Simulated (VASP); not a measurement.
Cd7S8 (a cell with a defect): single point with PBEsol

Cd7S8 (a cell with a defect):

```
Cd S
1.0
    -5.82420    5.82420    0.00000
    -5.82420    0.00000    5.82420
     0.00000    5.82420    5.82420
Cd S
7 8
Direct
  0.90102 0.49395 0.99395
  0.49018 0.03058 0.01924
  0.49018 0.51924 0.53058
  0.01247 0.95175 0.00418
  0.01247 0.50418 0.45175
  0.52571 0.98859 0.48859
  0.99732 0.99844 0.49844
  0.55759 0.66062 0.16062
  0.12874 0.58953 0.08953
  0.64375 0.14671 0.11831
  0.64375 0.61831 0.64671
  0.10686 0.12797 0.11871
  0.10686 0.61871 0.62797
  0.61793 0.13577 0.63577
  0.14018 0.11567 0.61567
```

```json
{
  "Program": "VASP 6.6.1",
  "Task": "single point",
  "Functional": "PBEsol",
  "Potentials or basis": "VASP PAW PBE potentials, release 64 (Cd, S)",
  "Cutoff": "520 eV",
  "k mesh": "4 × 4 × 4",
  "Occupations": "gaussian, width 0.05 eV",
  "Spin": "no spin polarisation"
}
```

* Largest force: 0.834 eV/Å

Forces in eV/Å, atoms in the order of the input:
```
Cd  -0.559  0.559  0.262
Cd   0.004  0.058 -0.049
Cd  -0.058 -0.004 -0.049
Cd   0.050 -0.096  0.025
Cd   0.096 -0.050  0.025
Cd   0.022 -0.022 -0.038
Cd   0.006 -0.006  0.041
S    0.199 -0.199 -0.114
S    0.153 -0.153 -0.046
S    0.017 -0.070  0.039
S    0.070 -0.017  0.039
S    0.028  0.056 -0.074
S   -0.056 -0.028 -0.074
S    0.025 -0.025 -0.014
S    0.003 -0.003  0.029
```

Levels at points of the mesh, in eV from the Fermi level:
| k point | band 63 | band 64 | band 65 | band 66 | band 67 | band 68 | band 69 | band 70 | band 71 | band 72 |
| --- | --- | --- | --- | --- | --- | --- | --- | --- | --- | --- |
| (0.00, 0.00, 0.00) | -0.99 | -0.94 | -0.47 | -0.38 | -0.24 | 0.52 | 2.10 | 2.26 | 2.30 | 2.71 |
| (0.50, 0.00, 0.00) | -1.18 | -0.92 | -0.69 | -0.56 | -0.56 | 2.07 | 2.38 | 3.16 | 3.37 | 3.41 |
| (0.00, 0.50, 0.00) | -1.26 | -0.99 | -0.95 | -0.63 | -0.35 | 2.05 | 2.22 | 3.14 | 3.33 | 3.41 |
| (0.50, 0.50, 0.50) | -1.25 | -1.10 | -0.95 | -0.50 | -0.37 | 1.89 | 2.43 | 2.91 | 3.46 | 3.51 |
| (0.50, 0.50, 0.00) | -1.30 | -1.23 | -1.08 | -0.74 | -0.55 | 2.80 | 2.93 | 3.26 | 3.52 | 3.68 |
| (0.00, 0.50, 0.50) | -1.31 | -1.24 | -1.12 | -0.72 | -0.48 | 2.72 | 2.95 | 3.42 | 3.47 | 3.61 |

It took 6.6 min on 2 MPI ranks on Intel(R) Xeon(R) 6975P-C (Granite Rapids), on a shared host, peak memory 0.82 GiB a rank.

Caveat: the cell carries a net charge on a neutralising background, which shifts energy and pressure; the cell is charged against a uniform background, so pressure and absolute levels hang on convention; the PAW data sets were made with another functional, which shifts forces and pressure a little.
